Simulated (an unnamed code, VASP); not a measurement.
## Mn2P3: VASP beside the unnamed code

INCAR

```
SYSTEM = Mn2P3
  ALGO = Normal
  EDIFF = 1E-6
  ENCUT = 500
  GGA = PE
  GGA_COMPAT = .False.
  ISIF = 2
  ISMEAR = 0
  ISPIN = 2
  LASPH = .True.
  LCHARG = .False.
  LMAXMIX = 4
  LORBIT = 11
  LREAL = .False.
  LWAVE = .False.
  MAGMOM = 4 4 4 4 0 0 0 0 0 0
  NBANDS = 56
  NELM = 200
  PREC = Accurate
  SIGMA = 0.1
```

File KPOINTS:

```
k-points
0
Gamma
  4 4 4
  0 0 0
```

File POSCAR:

```
Mn2P3
1.0
    5.6293166480      0.0000000000      0.0000000000
    0.0000000000      5.6293166480      0.0000000000
    0.0000000000      0.0000000000      5.6293166480
Mn P
4 6
Direct
    0.2500000000      0.2500000000      0.2500000000
    0.2500000000      0.7500000000      0.7500000000
    0.7500000000      0.7500000000      0.2500000000
    0.7500000000      0.2500000000      0.7500000000
    0.0000000000      0.5000000000      0.5000000000
    0.0000000000      0.5000000000      0.0000000000
    0.5000000000      0.0000000000      0.5000000000
    0.0000000000      0.0000000000      0.5000000000
    0.5000000000      0.0000000000      0.0000000000
    0.5000000000      0.5000000000      0.0000000000
```

Input for the unnamed code:

```yaml
crystal:
  lattice:
    - [5.629316648, 0.0, 0.0]
    - [0.0, 5.629316648, 0.0]
    - [0.0, 0.0, 5.629316648]
  atoms:
    - { symbol: Mn, position: [0.25, 0.25, 0.25], spin: 4.0 }
    - { symbol: Mn, position: [0.25, 0.75, 0.75], spin: 4.0 }
    - { symbol: Mn, position: [0.75, 0.75, 0.25], spin: 4.0 }
    - { symbol: Mn, position: [0.75, 0.25, 0.75], spin: 4.0 }
    - { symbol: P, position: [0.0, 0.5, 0.5] }
    - { symbol: P, position: [0.0, 0.5, 0.0] }
    - { symbol: P, position: [0.5, 0.0, 0.5] }
    - { symbol: P, position: [0.0, 0.0, 0.5] }
    - { symbol: P, position: [0.5, 0.0, 0.0] }
    - { symbol: P, position: [0.5, 0.5, 0.0] }
basis:
  ecutwfc: 420
kpoints:
  mp_grid: { grid: [4, 4, 4] }
hamiltonian:
  xc: pbe
scf:
  occupations: { method: gaussian, width: 0.1 }
  lower_state_search: "off"
output:
  forces: true
  stress: true
  eigenvalues: true
  populations: true
magnetization:
  spin_polarized: true
```

Alike in both runs: task single point; functional PBE; k mesh 4 × 4 × 4; occupations gaussian, width 0.1 eV; collinear spin.

|  | VASP | unnamed code |
| --- | --- | --- |
| version | VASP 6.6.1 | unnamed code |
| potentials or method | VASP PAW PBE potentials, release 64 (Mn_pv, P), cutoff 500 eV | scalar-relativistic, plane waves, PAW |
| valence electrons in the cell | 82 | 90 |

```csv
,VASP,unnamed code,unnamed code less VASP
gap on the k mesh at the Fermi level (eV),none,none,-
pressure (GPa),-5.0,-5.0,-0.03
net moment per atom (μB),1.23,1.23,-0.004
size of the moment on the site where the two differ most (μB),3.03,2.90,-0.123
```

Site moments also hang on the region over which each program counts them. A gap of «none» marks a metal or a gap that the smearing closes. VASP's potentials hold 82 valence electrons a cell and the unnamed code's 90, so a difference there can come from the potentials and not from the codes.

Cost of the runs:

|  | VASP | unnamed code |
| --- | --- | --- |
| wall time | not given | 19 s |
| run on | 1 core | 1 thread |
| processor | Intel Xeon 8259CL | Intel Xeon Platinum 8488C (Sapphire Rapids) |
| launch command | `mpirun -np 1 vasp_std > vasp.out` | `dft run input.yaml --threads 1 --pin off --max-ram 2560MiB --backend cpu --events-out ev --progress --plain --runs-dir out` |

Each time is that of a single run on a shared host, so it is rough. A run may also have computed things that aren't shown. The unnamed code was a development build. These times show the scale of the cost.
